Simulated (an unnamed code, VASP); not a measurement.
# LiSnF3: VASP beside the unnamed code

The input INCAR:

```
PREC = Accurate
ENCUT = 600
EDIFF = 1E-6
ISMEAR = 0
SIGMA = 0.1
LREAL = False
LASPH = True
NELM = 60
ALGO = Normal
ISIF = 3
LWAVE = False
LCHARG = False
GGA = PE
IBRION = 2
NSW = 90
EDIFFG = -0.04
```

Contents of KPOINTS:

```
Automatic mesh
0
Gamma
  4 4 4
```

POSCAR

```
LiSnF3
1.0
    4.1822583600      0.0000000000      0.0000000000
    0.0000000000      4.1822583600      0.0000000000
    0.0000000000      0.0000000000      4.1822583600
Li Sn F
1 1 3
Direct
    0.0000000000      0.0000000000      0.0000000000
    0.5000000000      0.5000000000      0.5000000000
    0.0000000000      0.5000000000      0.5000000000
    0.5000000000      0.5000000000      0.0000000000
    0.5000000000      0.0000000000      0.5000000000
```

Input for the unnamed code:

```yaml
crystal:
  lattice:
    - [4.18225836, 0.0, 0.0]
    - [0.0, 4.18225836, 0.0]
    - [0.0, 0.0, 4.18225836]
  atoms:
    - { symbol: Li, position: [0.0, 0.0, 0.0] }
    - { symbol: Sn, position: [0.5, 0.5, 0.5] }
    - { symbol: F, position: [0.0, 0.5, 0.5] }
    - { symbol: F, position: [0.5, 0.5, 0.0] }
    - { symbol: F, position: [0.5, 0.0, 0.5] }
basis:
  ecutwfc: 420
kpoints:
  mp_grid: { grid: [4, 4, 4] }
hamiltonian:
  xc: pbe
scf:
  occupations: { method: gaussian, width: 0.1 }
  lower_state_search: "off"
output:
  forces: true
  stress: true
  eigenvalues: true
relax:
  adjacent_minimum: "off"
  f_tol: 0.04
  max_steps: 70
  cell: { stress_tol: 0.4 }
```

Change from the starting cell: species swapped into the EuBPd3 type (Pm-3m, No. 221).

Alike in both runs: task relaxation of cell and atoms; functional PBE; k mesh 4 × 4 × 4; occupations gaussian, width 0.1 eV; no spin polarisation.

|  | VASP | unnamed code |
| --- | --- | --- |
| version | VASP 6.6.1 | unnamed code |
| potentials or method | VASP PAW PBE potentials, release 64 (Li_sv, Sn_d, F), cutoff 600 eV | scalar-relativistic, plane waves, PAW |
| valence electrons in the cell | 38 | 38 |

|  | VASP | unnamed code | unnamed code less VASP |
| --- | --- | --- | --- |
| gap on the k mesh at the Fermi level, each at its own relaxed structure (eV) | 0.85 | 0.95 | +0.104 |
| relaxed volume (Å³/atom) | 20.21 | 20.56 | +0.354 |
| relaxed cell length with the largest relative difference (Å) | 4.657 | 4.685 | +0.0271 |

Noted on VASP's run: the cutoff is short for stress, so the pressure is rough; the volume moved by over 15 %.

Run times:

- unnamed code: 7.6 s of wall time on 1 thread of an Intel Xeon 6975P-C (Granite Rapids), started by `dft run input.yaml --threads 1 --pin off --max-ram 2048MiB --backend cpu --events-out ev --progress --plain --runs-dir out`.

Each time is that of a single run on a shared host, so it is rough. The unnamed code's time covers its whole relaxation, of 8 steps. The unnamed code was a development build. These times show the scale of the cost.
